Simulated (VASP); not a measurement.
Write the native input for VASP 6.6.1 that does the following.

```yaml
Task: single point
Functional: PBE
Potentials_or_basis: VASP PAW PBE potentials, release 64 (Mn_pv)
Cutoff: 520 eV
k_mesh: 13 × 13 × 13
Occupations: fermi-dirac, width 0.05 eV
Spin: collinear spin, ferromagnetic start
Starting_moments: "[-0.785, -0.785] μB"
Dipole_correction: no
Further_INCAR_settings: ALGO = Normal; EDIFF = 1e-07; NBANDS = 24
```

The structure of Mn lies in POSCAR:

```
Mn
1.0
    2.7829568978      0.0000000000      0.0000000000
    0.0000000000      2.7829568978      0.0000000000
    0.0000000000      0.0000000000      2.7829568978
Mn
2
Direct
    0.0000000000      0.0000000000      0.0000000000
    0.5000000000      0.5000000000      0.5000000000
```

This isn't the form of Mn at room conditions, which is a 58-atom cubic cell.

The input as run:

INCAR

```
ALGO = Normal
EDIFF = 1E-7
ENCUT = 520
GGA = PE
ISIF = 2
ISMEAR = -1
ISPIN = 2
LASPH = True
LCHARG = False
LMAXMIX = 4
LORBIT = 11
LREAL = False
LWAVE = False
MAGMOM = -0.785 -0.785
NBANDS = 24
NELM = 150
PREC = Accurate
SIGMA = 0.05
```

KPOINTS

```
k-points
0
Gamma
  13 13 13
```

Potentials or basis: VASP PAW PBE potentials, release 64 (Mn_pv).

Launch:

```console
$ cat potpaw_PBE.64/Mn_pv/POTCAR > POTCAR
$ mpirun -np 1 vasp_std > vasp.out
```

Results of the run:

```
Pressure                                              : 3.5 GPa
Net moment                                            : -1.60 μB per cell
Site moments                                          : Mn -0.80 μB
Valence electrons inside the program's atomic spheres : Mn 11.97
```

Caveat: the cell stands under pressure.

Wall time 33 s on 1 thread of Intel(R) Xeon(R) 6975P-C (Granite Rapids), with other jobs on the host, peak memory 0.19 GiB.
